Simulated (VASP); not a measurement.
# CoO (Fm-3m) in VASP: further runs

CoO is run at these levels: PBEsol, PBEsol+D4, PBEsol+D3(BJ); tasks: single point.

Everything below comes from runs of VASP 6.6.1. Logs are shortened: lines on timing, memory, paths and dates and some standing lists are left out, and cuts for length are marked.

### Step 1. The cell of the first run

Symmetry: Fm-3m, No. 225, cubic system. Conventional cell: a = 4.263 Å, b = 4.263 Å, c = 4.263 Å, α = 90.00°, β = 90.00°, γ = 90.00°. Within 2.8 Å of Co (site symmetry m-3m) lie 6 O at 2.13 Å. O (site symmetry m-3m) has 6 Co at 2.13 Å within 2.8 Å.

### Step 2. Single point, PBEsol

Contents of INCAR:

```
ALGO = Normal
EDIFF = 1E-6
ENCUT = 520
GGA = PS
ISIF = 2
ISMEAR = -1
LASPH = T
LCHARG = T
LELF = T
LREAL = F
LVHAR = T
LWAVE = F
NBANDS = 14
NELM = 100
PREC = Accurate
SIGMA = 0.05
```

Contents of KPOINTS:

```
k-points
0
Gamma
  11 11 11
```

Contents of POSCAR:

```
CoO
1.0
    0.0000000000      2.1315000000      2.1315000000
    2.1315000000      0.0000000000      2.1315000000
    2.1315000000      2.1315000000      0.0000000000
Co O
1 1
Direct
    0.0000000000      0.0000000000      0.0000000000
    0.5000000000      0.5000000000      0.5000000000
```

Potentials or basis: VASP PAW PBE potentials, release 64 (Co, O).

Run with:

```console
cat potpaw_PBE.64/Co/POTCAR potpaw_PBE.64/O/POTCAR > POTCAR
mpirun -np 1 vasp_std > vasp.out
```

OUTCAR:

```text
EDIFF = 1E-6
   ENCUT = 520
   GGA = PS
   ISIF = 2
   ISMEAR = -1
   LASPH = T
   LREAL = F
   NELM = 100
   PREC = Accurate

 ion  position               nearest neighbor table
   1  0.000  0.000  0.000-   2 2.13   2 2.13   2 2.13   2 2.13   2 2.13   2 2.13
   2  0.500  0.500  0.500-   1 2.13   1 2.13   1 2.13   1 2.13   1 2.13   1 2.13

  LATTYP: Found a face centered cubic cell.
 ALAT       =     4.2630000000

  Lattice vectors:

 A1 = (   0.0000000000,   2.1315000000,   2.1315000000)
 A2 = (   2.1315000000,   0.0000000000,   2.1315000000)
 A3 = (   2.1315000000,   2.1315000000,   0.0000000000)

Analysis of symmetry for initial positions (statically):
=====================================================================
 Subroutine PRICEL returns:
 Original cell was already a primitive cell.

 Routine SETGRP: Setting up the symmetry group for a
 face centered cubic supercell.

 Subroutine GETGRP returns: Found 48 space group operations
 (whereof 48 operations were pure point group operations)
 out of a pool of 48 trial point group operations.

The static configuration has the point symmetry O_h .

Analysis of symmetry for dynamics (positions and initial velocities):
=====================================================================
 Subroutine PRICEL returns:
 Original cell was already a primitive cell.

 Routine SETGRP: Setting up the symmetry group for a
 face centered cubic supercell.

 Subroutine GETGRP returns: Found 48 space group operations
 (whereof 48 operations were pure point group operations)
 out of a pool of 48 trial point group operations.

The dynamic configuration has the point symmetry O_h .

 Subroutine INISYM returns: Found 48 space group operations
 (whereof 48 operations are pure point group operations),
 and found     1 'primitive' translations

----------------------------------------------------------------------------------------

                                     Primitive cell

  volume of cell :      19.3681

  direct lattice vectors                    reciprocal lattice vectors
     0.000000000  2.131500000  2.131500000    -0.234576589  0.234576589  0.234576589
     2.131500000  0.000000000  2.131500000     0.234576589 -0.234576589  0.234576589
     2.131500000  2.131500000  0.000000000     0.234576589  0.234576589 -0.234576589

  length of vectors
     3.014396208  3.014396208  3.014396208     0.406298571  0.406298571  0.406298571

  position of ions in fractional coordinates (direct lattice)
     0.000000000  0.000000000  0.000000000
     0.500000000  0.500000000  0.500000000

  ion indices of the primitive-cell ions
   primitive index   ion index
                 1           1
                 2           2

----------------------------------------------------------------------------------------

 KPOINTS: k-points

Automatic generation of k-mesh.
 Grid dimensions read from file:
 generate k-points for:   11   11   11

 Generating k-lattice:

  Cartesian coordinates                     Fractional coordinates (reciprocal lattice)
    -0.021325144  0.021325144  0.021325144     0.090909091  0.000000000  0.000000000
     0.021325144 -0.021325144  0.021325144     0.000000000  0.090909091  0.000000000
     0.021325144  0.021325144 -0.021325144     0.000000000  0.000000000  0.090909091

  Length of vectors
     0.036936234  0.036936234  0.036936234

  Shift w.r.t. Gamma in fractional coordinates (k-lattice)
     0.000000000  0.000000000  0.000000000

 Subroutine IBZKPT returns following result:
 ===========================================

 Found     56 irreducible k-points:

 Following reciprocal coordinates:
            Coordinates               Weight
  0.000000  0.000000  0.000000      1.000000
  0.090909  0.000000  0.000000      8.000000
  0.181818  0.000000  0.000000      8.000000
  0.272727  0.000000  0.000000      8.000000
  0.363636  0.000000  0.000000      8.000000
  0.454545  0.000000  0.000000      8.000000
[... 16 lines left out ...]
 -0.272727  0.181818  0.000000     24.000000
 -0.181818  0.181818  0.000000     12.000000
 [... further k-points ...]
   k-points           NKPTS =     56   k-points in BZ     NKDIM =     56   number of bands    NBANDS=     14
   number of dos      NEDOS =    301   number of ions     NIONS =      2
   total plane-waves  NPLWV =  13824
   dimension x,y,z NGX =    24 NGY =   24 NGZ =   24
   dimension x,y,z NGXF=    48 NGYF=   48 NGZF=   48
   ions per type =               1   1
   NGX,Y,Z   is equivalent  to a cutoff of  13.24, 13.24, 13.24 a.u.
   NGXF,Y,Z  is equivalent  to a cutoff of  26.47, 26.47, 26.47 a.u.
 SYSTEM =  unknown system
   PREC   = accura    normal or accurate (medium, high low for compatibility)
   ISTART =      0    job   : 0-new  1-cont  2-samecut
   ICHARG =      2    charge: 1-file 2-atom 10-const
   ISPIN  =      1    spin polarized calculation?
   LNONCOLLINEAR =      F non collinear calculations
   LSORBIT =      F    spin-orbit coupling
   LASPH  =      T    aspherical Exc in radial PAW
   ENCUT  =  520.0 eV  38.22 Ry    6.18 a.u.   5.60  5.60  5.60*2*pi/ulx,y,z
   NELM   =    100;   NELMIN=  2; NELMDL= -5     # of ELM steps
   EDIFF  = 0.1E-05   stopping-criterion for ELM
   LREAL  =      F    real-space projection
   EDIFFG = 0.1E-04   stopping-criterion for IOM
   NSW    =      0    number of steps for IOM
   IBRION =     -1    ionic relax: 0-MD 1-quasi-New 2-CG
   NFREE  =      0    steps in history (QN), initial steepest desc. (CG)
   ISIF   =      2    stress and relaxation
   ISYM   =      2    0-nonsym 1-usesym 2-fastsym
   POTIM  = 0.5000    time-step for ionic-motion
   TEBEG  =    0.0;   TEEND  =   0.0 temperature during run
   PSTRESS=    0.0 pullay stress
   NELECT =      15.0000    total number of electrons
   NUPDOWN=      -1.0000    fix difference up-down
   EMIN   =  10.00;   EMAX   =-10.00  energy-range for DOS
   EFERMI =   0.00;   METHOD = LEGACY
   ISMEAR =    -1;   SIGMA  =   0.05  broadening in eV -4-tet -1-fermi 0-gaus
   EFERMI_NEDOS =   21; number of points for ismear=-14 and -15
   IALGO  =     38    algorithm
   IMIX   =      4    mixing-type and parameters
     AMIX     =   0.40;   BMIX     =  1.00
     AMIX_MAG =   1.60;   BMIX_MAG =  1.00
  volume/ion in A,a.u.               =       9.68        65.35
  Fermi-wavevector in a.u.,A,eV,Ry     =   1.503407  2.841027 30.752334  2.260233
  Thomas-Fermi vector in A             =   2.614521
   LORBIT       =      0    0 simple, 1 ext, 2 COOP (PROOUT), +10 PAW based schemes
   GGA     = PS    functional components
   LHFCALC =     F    Hartree Fock is set to
   AEXX    =    0.0000 exact exchange contribution
   IVDW    =     0    specifies the selected vdW correction
   LEPSILON=     F    determine dielectric tensor
   LRPA    =     F    only Hartree local field effects (RPA)
 non-spin polarized calculation
  energy-cutoff  :      520.00
  volume of cell :       19.37
 maximum number of plane-waves:       534
   NGX = 11   NGY = 11   NGZ = 11

 number of electron      15.0000008 magnetization

 Free energy of the ion-electron system (eV)
  ---------------------------------------------------
  ext. energy  EPLUGINS =         0.00000000
  ---------------------------------------------------
  free energy    TOTEN  =       -13.47445175 eV

  energy without entropy =      -13.43040474  energy(sigma->0) =      -13.45242825

 E-fermi :   7.4986     XC(G=0): -12.6655

 val. band max:        7.4960840712   @ k =  -0.3636   0.3636   0.0000
 cond. band min:       7.5020785340   @ k =   0.4545   0.2727   0.0909
 fundamental gap:      0.0059944628
 Fermi energy:         7.4985775846

 k-point     1 :       0.0000    0.0000    0.0000
  band No.  band energies     occupation
      1     -12.7064      2.00000
      2       4.2205      2.00000
      3       4.2205      2.00000
      4       4.2205      2.00000
      5       6.1923      2.00000
      6       6.1923      2.00000
      7       6.1923      2.00000
      8       6.4509      2.00000
      9       6.4509      2.00000
     10       8.7568      0.00000
     11      24.3671      0.00000
     12      26.0381      0.00000
     13      26.0381      0.00000
     14      26.0381      0.00000

 k-point     2 :       0.0909    0.0000    0.0000
  band No.  band energies     occupation
      1     -12.6235      2.00000
      2       3.6026      2.00000
      3       3.9218      2.00000
      4       3.9218      2.00000
      5       6.2724      2.00000
      6       6.2724      2.00000
      7       6.3210      2.00000
      8       6.7733      2.00000
      9       6.7733      2.00000
     10       9.2965      0.00000
     11      22.9608      0.00000
     12      25.7467      0.00000
     13      25.7467      0.00000
     14      26.6255      0.00000

 k-point     3 :       0.1818    0.0000    0.0000
  band No.  band energies     occupation
      1     -12.3926      2.00000
      2       2.3876      2.00000
      3       3.3495      2.00000
      4       3.3495      2.00000
      5       6.4538      2.00000
      6       6.4538      2.00000
      7       6.5318      2.00000
      8       7.4503      1.44870
      9       7.4503      1.44848
     10      10.4518      0.00000
     11      20.8540      0.00000
     12      24.6569      0.00000
     13      24.6569      0.00000
     14      27.0801      0.00000

 k-point     4 :       0.2727    0.0000    0.0000
  band No.  band energies     occupation
      1     -12.0688      2.00000
      2       1.1599      2.00000
      3       2.8090      2.00000
      4       2.8090      2.00000
      5       6.6934      2.00000
      6       6.6934      2.00000
      7       6.7975      2.00000
      8       8.1456      0.00000
      9       8.1456      0.00000
     10      11.6261      0.00000
     11      18.9754      0.00000
     12      23.2285      0.00000
     13      23.2285      0.00000
     14      27.4765      0.00000

 k-point     5 :       0.3636    0.0000    0.0000
  band No.  band energies     occupation
      1     -11.7448      2.00000
      2       0.1838      2.00000
      3       2.4118      2.00000
      4       2.4118      2.00000
      5       6.9221      1.99998
      6       6.9221      1.99998
      7       7.1038      1.99926
      8       8.7012      0.00000
      9       8.7012      0.00000
     10      12.4351      0.00000
     11      17.6794      0.00000
[... 276 lines left out ...]
 k-point    22 :      -0.3636    0.1818    0.0000
  band No.  band energies     occupation
      1     -11.5163      2.00000
      2       0.1610      2.00000
      3       1.9906      2.00000
      4       2.2374      2.00000
      5       6.9549      1.99996
      6       6.9820      1.99993
      7       7.2457      1.98735
      8       7.9630      0.00018
      9       8.9634      0.00000
     10      14.2131      0.00000
     11      17.0549      0.00000
     12      19.2470      0.00000
     13      22.1145      0.00000
     14      29.6221      0.00000

 k-point    23 :      -0.2727    0.1818    0.0000
  band No.  band energies     occupation
      1     -11.7157      2.00000
      2       0.5425      2.00000
      3       2.3377      2.00000
      4       2.3497      2.00000
      5       6.7766      2.00000
      6       6.9074      1.99999
      7       7.1833      1.99636
      8       7.5538      0.49761
      9       8.9680      0.00000
     10      13.4250      0.00000
     11      18.1286      0.00000
     12      19.5454      0.00000
     13      22.7508      0.00000
     14      28.3424      0.00000

 k-point    24 :      -0.1818    0.1818    0.0000
  band No.  band energies     occupation
      1     -11.9853      2.00000
      2       1.1209      2.00000
      3       2.6081      2.00000
      4       2.8318      2.00000
      5       6.5823      2.00000
      6       6.8826      1.99999
      7       6.8922      1.99999
      8       7.2532      1.98533
      9       8.6562      0.00000
     10      12.3272      0.00000
     11      19.3923      0.00000
     12      20.5371      0.00000
     13      23.7655      0.00000
     14      27.2888      0.00000

 [... further k-points ...]
[... 5 lines left out ...]
  --------------------------------------------------------------------------------------
  -------------------------------------------------------------------------------------
  Total       -3.4277456     -3.4277456     -3.4277456      0.0000000      0.0000000     -0.0000000
  in kB     -283.5522862   -283.5522862   -283.5522862      0.0000000      0.0000000     -0.0000000
  external PRESSURE =    -283.5522862 kB  Pullay stress =       0.0000000 kB

 VOLUME and BASIS-vectors are now :
 -----------------------------------------------------------------------------
  energy-cutoff  :      520.00
  volume of cell :       19.37
      direct lattice vectors                 reciprocal lattice vectors
     0.000000000  2.131500000  2.131500000    -0.234576589  0.234576589  0.234576589
     2.131500000  0.000000000  2.131500000     0.234576589 -0.234576589  0.234576589
     2.131500000  2.131500000  0.000000000     0.234576589  0.234576589 -0.234576589

 POSITION                                       TOTAL-FORCE (eV/Angst)
 -----------------------------------------------------------------------------------
      0.00000      0.00000      0.00000         0.000000      0.000000      0.000000
      2.13150      2.13150      2.13150         0.000000     -0.000000      0.000000
 -----------------------------------------------------------------------------------
    total drift:                                0.000000     -0.000000     -0.000000

  FREE ENERGIE OF THE ION-ELECTRON SYSTEM (eV)
  ---------------------------------------------------
  free  energy   TOTEN  =       -13.4744517521 eV

  energy  without entropy=      -13.4304047431  energy(sigma->0) =      -13.45242825
```

It took 12 s on 1 thread of Intel Xeon 8259CL, shared host; peak memory 0.15 GiB.

What came out:

- Free energy: -13.4745 eV
- Pressure: -28.4 GPa
- Band gap on the k mesh: zero (an odd number of electrons rules out a gap without spin polarisation)

Levels at points of the mesh, in eV from the Fermi level:
| k point | band 6 | band 7 | band 8 | band 9 | band 10 | band 11 |
| --- | --- | --- | --- | --- | --- | --- |
| (0.00, 0.00, 0.00) | -1.31 | -1.31 | -1.05 | -1.05 | 1.26 | 16.87 |

Caveat: the cell stands under tension; the PAW data sets were made with another functional, which shifts forces and pressure a little; an odd number of electrons without spin polarisation forces a metal; a magnetic or distorted state may lie lower; the run has no spin polarisation; semilocal functionals often make such compounds metallic where correlation or magnetic order opens a gap, which also shifts bond lengths. Spin polarisation is off, so any magnetic state and its effect on volume and gap are missing.

(Part 1 of 2 ends here.)
